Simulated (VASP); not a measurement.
Wanted: the native input for a VASP 6.6.1 run.

```
Task                   : single point
Functional             : PBE
Potentials or basis    : VASP PAW PBE potentials, release 64 (Cu)
Cutoff                 : 600 eV
k mesh                 : 20 × 20 × 20
Occupations            : fermi-dirac, width 0.15 eV
Spin                   : no spin polarisation
Dipole correction      : no
Further INCAR settings : ALGO = Normal; EDIFF = 1e-06; NBANDS = 12
```

The structure of Cu lies in POSCAR:

```
Cu
1.0
    0.0000000000      1.8029839541      1.8029839541
    1.8029839541      0.0000000000      1.8029839541
    1.8029839541      1.8029839541      0.0000000000
Cu
1
Direct
    0.0000000000      0.0000000000      0.0000000000
```

One way to write it, as run:

INCAR

```
SYSTEM = Cu
PREC = Accurate
ENCUT = 600
EDIFF = 1E-6
ISMEAR = -1
SIGMA = 0.15
LREAL = .False.
LASPH = .True.
NELM = 120
ALGO = Normal
ISIF = 2
LWAVE = .False.
LCHARG = .False.
GGA = PE
NBANDS = 12
GGA_COMPAT = .False.
```

KPOINTS

```
regular mesh
0
Gamma
  20 20 20
  0 0 0
```

Potentials or basis: VASP PAW PBE potentials, release 64 (Cu).

Run with:

```console
$ cat potpaw_PBE.64/Cu/POTCAR > POTCAR
$ mpirun -np 1 vasp_std > vasp.out
```

Results of the run:

* Pressure: 3.6 GPa
* Band gap on the k mesh: zero (an odd number of electrons rules out a gap without spin polarisation)

Caveat: the cell stands under pressure.

It took 39 s on 1 thread of Intel(R) Xeon(R) Processor (Emerald Rapids), on a shared host, peak memory 0.15 GiB.
